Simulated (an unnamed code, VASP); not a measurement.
One calculation of Pb, two programs

Contents of INCAR:

```
ALGO = Normal
EDIFF = 1E-6
ENCUT = 520
GGA = PS
ISIF = 2
ISMEAR = -1
LASPH = T
LCHARG = F
LREAL = F
LWAVE = F
NBANDS = 21
NELM = 80
PREC = Accurate
SIGMA = 0.1
```

The input KPOINTS:

```
k-points
0
Gamma
  12 12 6
```

POSCAR

```
Pb
1.0
    3.4292431073      0.0000000000      0.0000000000
   -1.7146215537      2.9698116466      0.0000000000
    0.0000000000      0.0000000000      5.6243328310
Pb
2
Direct
    0.3333333333      0.6666666667      0.2500000000
    0.6666666667      0.3333333333      0.7500000000
```

Input for the unnamed code:

```yaml
crystal:
  lattice:
    - [3.4292431073, 0.0, 0.0]
    - [-1.7146215537, 2.9698116466, 0.0]
    - [0.0, 0.0, 5.624332831]
  atoms:
    - { symbol: Pb, position: [0.3333333333, 0.6666666667, 0.25] }
    - { symbol: Pb, position: [0.6666666667, 0.3333333333, 0.75] }
hamiltonian:
  xc: pbesol
  pseudopotentials:
    kind: paw
    paw:
      Pb: "pseudopotentials/Pb.paw"
basis:
  ecutwfc: 420
  fft_grid_basis: typed
kpoints:
  mp_grid: { grid: [12, 12, 6], shift: [0, 0, 0] }
magnetization:
  spin_polarized: false
scf:
  occupations: { method: fermi_dirac, width: 0.1 }
  lower_state_search: "off"
output:
  stress: true
```

Alike in both runs: task single point; functional PBEsol; k mesh 12 × 12 × 6; occupations fermi-dirac, width 0.1 eV; no spin polarisation.

|  | VASP | unnamed code |
| --- | --- | --- |
| version | VASP 6.6.1 | unnamed code |
| potentials or method | VASP PAW PBE potentials, release 64 (Pb_d) | plane waves (420 eV) with PAW, scalar-relativistic |
| plane-wave cutoff (eV) | 520 | 420 |
| valence electrons in the cell | 28 | 28 |

```tsv
	VASP	unnamed code	unnamed code less VASP
pressure (GPa)	2.1	2.1	+0.08
traceless stress, the component that is largest in VASP (GPa)	0.13	0.13	-0.003
```

VASP's potentials were made for PBE, not for PBEsol, and the unnamed code warns of the same on its side. The functional is the same, so the differences come from potentials, cutoffs and numerics.

Spin-orbit coupling is off throughout.
